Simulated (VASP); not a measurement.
The system is Ca.

```
Ca
1.0
     3.52498    0.00000    0.00000
     0.00000    3.52498    0.00000
     0.00000    0.00000    3.52498
Ca
1
Direct
  0.00000 0.00000 0.00000
```

This isn't the form of Ca at room conditions, which is fcc.

Base run:

| Property | Result |
| --- | --- |
| Program | VASP 6.6.1 |
| Functional | HSE06 |
| Potentials or basis | VASP PAW PBE potentials, release 64 (Ca_sv) |
| Cutoff | 400 eV |
| k mesh | 5 × 5 × 5 |
| Occupations | fermi-dirac, width 0.1 eV |
| Spin | no spin polarisation |

Its results: band gap on the k mesh zero (bands 5 and 6 overlap by 0.45 eV); pressure 0.3 GPa.

The run is repeated on the same cell with these changes: functional from HSE06 to PBE; cutoff from 400 eV to 500 eV. What comes out?

Band gap on the k mesh zero (bands 5 and 6 overlap by 0.23 eV); pressure -0.2 GPa.

Caveats: the PAW data sets were made with another functional, which shifts forces and pressure a little (at least some runs).

Wall time of the runs: PBE single point, 4.4 s; HSE06 single point, 4 min. They ran on one MPI rank of Intel Xeon 8481C. Launch command: `mpirun -np 1 vasp_std > vasp.out`. This isn't a like-for-like benchmark. The hosts were shared with other jobs.
